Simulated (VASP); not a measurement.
# Ag (Im-3m) in VASP: further runs

Ag is run at these levels: LDA; tasks: single point.

All numbers are computed with VASP 6.6.1; they aren't measurements. Logs are shortened: lines on timing, memory, paths and dates and some standing lists are left out, and cuts for length are marked.

## Step 1: The cell of the first run

The structure is cubic, space group Im-3m (No. 229). The conventional cell has a = 3.246 Å, b = 3.246 Å, c = 3.246 Å, α = 90.00°, β = 90.00°, γ = 90.00°. Within 3.7 Å of Ag (site symmetry m-3m) lie 14 Ag at 2.81 to 3.25 Å.

This isn't the form of Ag at room conditions, which is fcc.

## Step 2: Single point, LDA

Input file INCAR:

```
PREC     = Accurate       # precision mode
ENCUT    = 500            # plane-wave cutoff, eV
EDIFF    = 1E-6           # SCF threshold, eV
ISMEAR   = 0              # smearing method
SIGMA    = 0.1            # smearing width, eV
LREAL    = F              # projectors in reciprocal space
LASPH    = T              # aspherical terms in the spheres
NELM     = 120            # most SCF steps
ALGO     = Normal         # electronic algorithm
ISIF     = 2              # what is computed and relaxed
LWAVE    = F              # write WAVECAR
LCHARG   = F              # write CHGCAR
NBANDS   = 12             # bands
GGA_COMPAT= F
```

Input file KPOINTS:

```
regular mesh
0
Gamma
  8 8 8
```

Input file POSCAR:

```
Ag
1.0
   -1.6229757833      1.6229757833      1.6229757833
    1.6229757833     -1.6229757833      1.6229757833
    1.6229757833      1.6229757833     -1.6229757833
Ag
1
Direct
    0.0000000000      0.0000000000      0.0000000000
```

Potentials or basis: VASP PAW LDA potentials, release 64 (Ag).

The run is started by

```
$ cat potpaw_LDA.64/Ag/POTCAR > POTCAR
$ mpirun -np 1 vasp_std > vasp.out
```

OUTCAR:

```text
PREC = Accurate
   ENCUT = 500
   EDIFF = 1E-6
   ISMEAR = 0
   LREAL = F
   LASPH = T
   NELM = 120
   ISIF = 2

 ion  position               nearest neighbor table
   1  0.000  0.000  0.000-

  LATTYP: Found a body centered cubic cell.
 ALAT       =     3.2459515666

  Lattice vectors:

 A1 = (  -1.6229757833,   1.6229757833,   1.6229757833)
 A2 = (   1.6229757833,  -1.6229757833,   1.6229757833)
 A3 = (   1.6229757833,   1.6229757833,  -1.6229757833)

Analysis of symmetry for initial positions (statically):
=====================================================================
 Subroutine PRICEL returns:
 Original cell was already a primitive cell.

 Routine SETGRP: Setting up the symmetry group for a
 body centered cubic supercell.

 Subroutine GETGRP returns: Found 48 space group operations
 (whereof 48 operations were pure point group operations)
 out of a pool of 48 trial point group operations.

The static configuration has the point symmetry O_h .

Analysis of symmetry for dynamics (positions and initial velocities):
=====================================================================
 Subroutine PRICEL returns:
 Original cell was already a primitive cell.

 Routine SETGRP: Setting up the symmetry group for a
 body centered cubic supercell.

 Subroutine GETGRP returns: Found 48 space group operations
 (whereof 48 operations were pure point group operations)
 out of a pool of 48 trial point group operations.

The dynamic configuration has the point symmetry O_h .

 Subroutine INISYM returns: Found 48 space group operations
 (whereof 48 operations are pure point group operations),
 and found     1 'primitive' translations

----------------------------------------------------------------------------------------

                                     Primitive cell

  volume of cell :      17.1000

  direct lattice vectors                    reciprocal lattice vectors
    -1.622975783  1.622975783  1.622975783     0.000000000  0.308076069  0.308076069
     1.622975783 -1.622975783  1.622975783     0.308076069  0.000000000  0.308076069
     1.622975783  1.622975783 -1.622975783     0.308076069  0.308076069  0.000000000

  length of vectors
     2.811076516  2.811076516  2.811076516     0.435685356  0.435685356  0.435685356

  position of ions in fractional coordinates (direct lattice)
     0.000000000  0.000000000  0.000000000

  ion indices of the primitive-cell ions
   primitive index   ion index
                 1           1

----------------------------------------------------------------------------------------

 KPOINTS: regular mesh

Automatic generation of k-mesh.
 Grid dimensions read from file:
 generate k-points for:    8    8    8

 Generating k-lattice:

  Cartesian coordinates                     Fractional coordinates (reciprocal lattice)
     0.000000000  0.038509509  0.038509509     0.125000000  0.000000000  0.000000000
     0.038509509  0.000000000  0.038509509     0.000000000  0.125000000  0.000000000
     0.038509509  0.038509509  0.000000000     0.000000000  0.000000000  0.125000000

  Length of vectors
     0.054460669  0.054460669  0.054460669

  Shift w.r.t. Gamma in fractional coordinates (k-lattice)
     0.000000000  0.000000000  0.000000000

 Subroutine IBZKPT returns following result:
 ===========================================

 Found     29 irreducible k-points:

 Following reciprocal coordinates:
            Coordinates               Weight
  0.000000  0.000000  0.000000      1.000000
  0.125000  0.000000  0.000000     12.000000
  0.250000  0.000000  0.000000     12.000000
  0.375000  0.000000  0.000000     12.000000
  0.500000  0.000000  0.000000      6.000000
  0.125000  0.125000  0.000000     24.000000
[... 16 lines left out ...]
 -0.250000  0.250000  0.250000      6.000000
 -0.375000  0.375000  0.250000     24.000000
 [... further k-points ...]
   k-points           NKPTS =     29   k-points in BZ     NKDIM =     29   number of bands    NBANDS=     12
   number of dos      NEDOS =    301   number of ions     NIONS =      1
   total plane-waves  NPLWV =  13824
   dimension x,y,z NGX =    24 NGY =   24 NGZ =   24
   dimension x,y,z NGXF=    48 NGYF=   48 NGZF=   48
   ions per type =               1
   NGX,Y,Z   is equivalent  to a cutoff of  14.19, 14.19, 14.19 a.u.
   NGXF,Y,Z  is equivalent  to a cutoff of  28.39, 28.39, 28.39 a.u.
 SYSTEM =  unknown system
   PREC   = accura    normal or accurate (medium, high low for compatibility)
   ISTART =      0    job   : 0-new  1-cont  2-samecut
   ICHARG =      2    charge: 1-file 2-atom 10-const
   ISPIN  =      1    spin polarized calculation?
   LNONCOLLINEAR =      F non collinear calculations
   LSORBIT =      F    spin-orbit coupling
   LASPH  =      T    aspherical Exc in radial PAW
   ENCUT  =  500.0 eV  36.75 Ry    6.06 a.u.   5.13  5.13  5.13*2*pi/ulx,y,z
   NELM   =    120;   NELMIN=  2; NELMDL= -5     # of ELM steps
   EDIFF  = 0.1E-05   stopping-criterion for ELM
   LREAL  =      F    real-space projection
   EDIFFG = 0.1E-04   stopping-criterion for IOM
   NSW    =      0    number of steps for IOM
   IBRION =     -1    ionic relax: 0-MD 1-quasi-New 2-CG
   NFREE  =      0    steps in history (QN), initial steepest desc. (CG)
   ISIF   =      2    stress and relaxation
   ISYM   =      2    0-nonsym 1-usesym 2-fastsym
   POTIM  = 0.5000    time-step for ionic-motion
   TEBEG  =    0.0;   TEEND  =   0.0 temperature during run
   PSTRESS=    0.0 pullay stress
   NELECT =      11.0000    total number of electrons
   NUPDOWN=      -1.0000    fix difference up-down
   EMIN   =  10.00;   EMAX   =-10.00  energy-range for DOS
   EFERMI =   0.00;   METHOD = LEGACY
   ISMEAR =     0;   SIGMA  =   0.10  broadening in eV -4-tet -1-fermi 0-gaus
   EFERMI_NEDOS =   21; number of points for ismear=-14 and -15
   IALGO  =     38    algorithm
   IMIX   =      4    mixing-type and parameters
     AMIX     =   0.40;   BMIX     =  1.00
     AMIX_MAG =   1.60;   BMIX_MAG =  1.00
  volume/ion in A,a.u.               =      17.10       115.40
  Fermi-wavevector in a.u.,A,eV,Ry     =   1.413211  2.670582 27.173086  1.997165
  Thomas-Fermi vector in A             =   2.534880
   LORBIT       =      0    0 simple, 1 ext, 2 COOP (PROOUT), +10 PAW based schemes
   GGA     = CA    functional components
   LHFCALC =     F    Hartree Fock is set to
   AEXX    =    0.0000 exact exchange contribution
   IVDW    =     0    specifies the selected vdW correction
   LEPSILON=     F    determine dielectric tensor
   LRPA    =     F    only Hartree local field effects (RPA)
 non-spin polarized calculation
 Gauss-broadening in eV      SIGMA  =   0.10
  energy-cutoff  :      500.00
  volume of cell :       17.10
 maximum number of plane-waves:       466
 NGX is ok and might be reduce to    24

 number of electron      11.0000000 magnetization

 Free energy of the ion-electron system (eV)
  ---------------------------------------------------
  ext. energy  EPLUGINS =         0.00000000
  ---------------------------------------------------
  free energy    TOTEN  =        -3.67474632 eV

  energy without entropy =       -3.66893906  energy(sigma->0) =       -3.67184269

 E-fermi :   8.2518     XC(G=0): -12.5690

 val. band max:        8.2511492944   @ k =   0.3750   0.1250   0.0000
 cond. band min:       8.3807864662   @ k =   0.2500   0.2500   0.0000
 fundamental gap:      0.1296371718
 Fermi energy:         8.2518035138

 k-point     1 :       0.0000    0.0000    0.0000
  band No.  band energies     occupation
      1       0.3062      2.00000
      2       3.2168      2.00000
      3       3.2168      2.00000
      4       3.2168      2.00000
      5       4.5712      2.00000
      6       4.5712      2.00000
      7      26.0682      0.00000
      8      26.0682      0.00000
      9      26.0682      0.00000
     10      32.1659      0.00000
     11      32.1659      0.00000
     12      32.1659      0.00000

 k-point     2 :       0.1250    0.0000    0.0000
  band No.  band energies     occupation
      1       0.8047      2.00000
      2       3.0937      2.00000
      3       3.2404      2.00000
      4       3.5094      2.00000
      5       4.4528      2.00000
      6       4.5810      2.00000
      7      24.6152      0.00000
      8      25.7210      0.00000
      9      26.4240      0.00000
     10      29.3799      0.00000
     11      29.6975      0.00000
     12      29.7285      0.00000

 k-point     3 :       0.2500    0.0000    0.0000
  band No.  band energies     occupation
      1       1.7825      2.00000
      2       2.8082      2.00000
      3       3.6761      2.00000
      4       4.2799      2.00000
      5       4.3601      2.00000
      6       4.6159      2.00000
      7      20.1056      0.00000
      8      23.8143      0.00000
      9      26.2181      0.00000
     10      27.2161      0.00000
     11      28.6912      0.00000
     12      30.7259      0.00000
[... 286 lines left out ...]
 k-point    23 :      -0.2500    0.2500    0.2500
  band No.  band energies     occupation
      1       2.7577      2.00000
      2       3.1206      2.00000
      3       3.7113      2.00000
      4       3.7113      2.00000
      5       4.2297      2.00000
      6       6.2083      2.00000
      7      21.1691      0.00000
      8      21.1691      0.00000
      9      21.9935      0.00000
     10      22.5484      0.00000
     11      33.2028      0.00000
     12      33.2028      0.00000

 k-point    24 :      -0.3750    0.3750    0.2500
  band No.  band energies     occupation
      1       2.5145      2.00000
      2       2.8083      2.00000
      3       3.7163      2.00000
      4       4.1247      2.00000
      5       5.0105      2.00000
      6       8.4860      0.00093
      7      16.5943      0.00000
      8      19.0400      0.00000
      9      21.6333      0.00000
     10      24.0400      0.00000
     11      31.2046      0.00000
     12      33.2039      0.00000

 [... further k-points ...]

------------------------ aborting loop because EDIFF is reached ----------------------------------------

  FORCE on cell =-STRESS in cart. coord.  units (eV):
  Direction    XX          YY          ZZ          XY          YZ          ZX
  --------------------------------------------------------------------------------------
  -------------------------------------------------------------------------------------
  Total       -0.7054140     -0.7054140     -0.7054140      0.0000000      0.0000000      0.0000000
  in kB      -66.0934673    -66.0934673    -66.0934673      0.0000000      0.0000000      0.0000000
  external PRESSURE =     -66.0934673 kB  Pullay stress =       0.0000000 kB

 VOLUME and BASIS-vectors are now :
 -----------------------------------------------------------------------------
  energy-cutoff  :      500.00
  volume of cell :       17.10
      direct lattice vectors                 reciprocal lattice vectors
    -1.622975783  1.622975783  1.622975783     0.000000000  0.308076069  0.308076069
     1.622975783 -1.622975783  1.622975783     0.308076069  0.000000000  0.308076069
     1.622975783  1.622975783 -1.622975783     0.308076069  0.308076069  0.000000000

 POSITION                                       TOTAL-FORCE (eV/Angst)
 -----------------------------------------------------------------------------------
      0.00000      0.00000      0.00000        -0.000000     -0.000000      0.000000
 -----------------------------------------------------------------------------------
    total drift:                                0.000000      0.000000      0.000000

  FREE ENERGIE OF THE ION-ELECTRON SYSTEM (eV)
  ---------------------------------------------------
  free  energy   TOTEN  =        -3.6747463199 eV

  energy  without entropy=       -3.6689390574  energy(sigma->0) =       -3.67184269
```

Run time: 6.3 s. Hardware: 1 thread of Intel Xeon 8259CL, shared host; peak memory 0.13 GiB.

Results:

| Item | Value |
| --- | --- |
| Free energy | -3.6747 eV |
| Pressure | -6.6 GPa |
| Band gap on the k mesh | zero (an odd number of electrons rules out a gap without spin polarisation) |

Levels at points of the mesh, in eV from the Fermi level:
```csv
k point,band 2,band 3,band 4,band 5,band 6,band 7,band 8,band 9,band 10,band 11
"(0.00, 0.00, 0.00)",-5.04,-5.04,-5.04,-3.68,-3.68,17.82,17.82,17.82,23.91,23.91
"(0.50, 0.00, 0.00)",-5.82,-3.74,-3.56,-2.66,-0.25,3.97,13.17,14.18,19.90,21.09
"(0.50, 0.50, 0.50)",-6.47,-2.91,-2.91,-2.91,6.67,6.67,6.67,12.54,13.48,13.48
```

Caveat: the cell stands under tension.

## Step 3: Single point, LDA

This run uses another cell than the first one, of 16.11 Å³/atom.

Input file INCAR:

```
SYSTEM = Ag
  PREC = Accurate
  ENCUT = 500
  EDIFF = 1E-6
  ISMEAR = 0
  SIGMA = 0.1
  LREAL = .False.
  LASPH = .True.
  NELM = 120
  ALGO = Normal
  ISIF = 2
  LWAVE = .False.
  LCHARG = .False.
  NBANDS = 12
  GGA_COMPAT = .False.
```

Input file KPOINTS:

```
regular mesh
0
Gamma
  14 14 14
  0 0 0
```

Input file POSCAR:

```
Ag
1.0
   -1.5909109077      1.5909109077      1.5909109077
    1.5909109077     -1.5909109077      1.5909109077
    1.5909109077      1.5909109077     -1.5909109077
Ag
1
Direct
    0.0000000000      0.0000000000      0.0000000000
```

Potentials or basis: VASP PAW LDA potentials, release 64 (Ag).

The run is started by

```
$ cat potpaw_LDA.64/Ag/POTCAR > POTCAR
$ mpirun -np 1 vasp_std > vasp.out
```

It took 17 s on 1 thread of Intel Xeon 8259CL, shared host; peak memory 0.13 GiB.

It converged, with:

| Quantity | Value |
| --- | --- |
| Free energy | -3.7328 eV |
| Pressure | 0.2 GPa |
| Band gap on the k mesh | zero (an odd number of electrons rules out a gap without spin polarisation) |

Levels at points of the mesh, in eV from the Fermi level:
```tsv
k point	band 2	band 3	band 4	band 5	band 6	band 7	band 8	band 9	band 10	band 11
(0.00, 0.00, 0.00)	-5.14	-5.14	-5.14	-3.65	-3.65	18.14	18.14	18.14	25.13	25.13
(0.50, 0.00, 0.00)	-6.02	-3.71	-3.50	-2.51	-0.27	4.47	13.51	14.87	20.82	22.16
(0.50, 0.50, 0.50)	-6.75	-2.79	-2.79	-2.79	6.97	6.97	6.97	13.56	14.18	14.18
```

## Step 4: Single point, LDA

This run uses another cell than the first one, of 16.12 Å³/atom.

Input file INCAR:

```
PREC = Accurate
ENCUT = 500
EDIFF = 1E-6
ISMEAR = -1
SIGMA = 0.15
LREAL = False
LASPH = True
NELM = 120
ALGO = Normal
ISIF = 2
LWAVE = False
LCHARG = False
GGA = CA
NBANDS = 12
GGA_COMPAT = False
```

Input file KPOINTS:

```
Automatic mesh
0
Gamma
  16 16 16
```

Input file POSCAR:

```
Ag
1.0
   -1.5913231702      1.5913231702      1.5913231702
    1.5913231702     -1.5913231702      1.5913231702
    1.5913231702      1.5913231702     -1.5913231702
Ag
1
Direct
    0.0000000000      0.0000000000      0.0000000000
```

The run is started by

```
$ cat potpaw_LDA.64/Ag/POTCAR > POTCAR
$ mpirun -np 1 vasp_std > vasp.out
```

It took 27 s on 1 thread of Intel Xeon 8259CL, shared host; peak memory 0.14 GiB.

It converged, with:

- Free energy: -3.7502 eV
- Pressure: 0.2 GPa
- Band gap on the k mesh: zero (an odd number of electrons rules out a gap without spin polarisation)

Levels at points of the mesh, in eV from the Fermi level:
| k point | band 3 | band 4 | band 5 | band 6 | band 7 | band 8 |
| --- | --- | --- | --- | --- | --- | --- |
| (0.00, 0.00, 0.00) | -5.16 | -5.16 | -3.66 | -3.66 | 18.12 | 18.12 |
| (0.50, 0.00, 0.00) | -3.73 | -3.52 | -2.53 | -0.29 | 4.45 | 13.48 |
| (0.50, 0.50, 0.50) | -2.81 | -2.81 | -2.81 | 6.95 | 6.95 | 6.95 |

## Step 5: Overview

```tsv
cell	k mesh	smearing	gap on the mesh (eV)	pressure (GPa)
a = 2.811 Å, angles 109.5°, 1 atom	8 × 8 × 8	gaussian 0.1 eV	none	-6.6
a = 2.756 Å, angles 109.5°, 1 atom	14 × 14 × 14	gaussian 0.1 eV	none	0.2
a = 2.756 Å, angles 109.5°, 1 atom	16 × 16 × 16	fermi-dirac 0.15 eV	none	0.2
```

Alike in all rows: task single point; level LDA; potentials or basis VASP PAW LDA potentials, release 64 (Ag); no spin polarisation; cutoff (eV) 500.

Caveats: the cell stands under tension (at least some runs).

Absolute energies hang on the potentials; compare differences alone.

The gap in the log of VASP goes by the Fermi energy; the results here count the filled bands.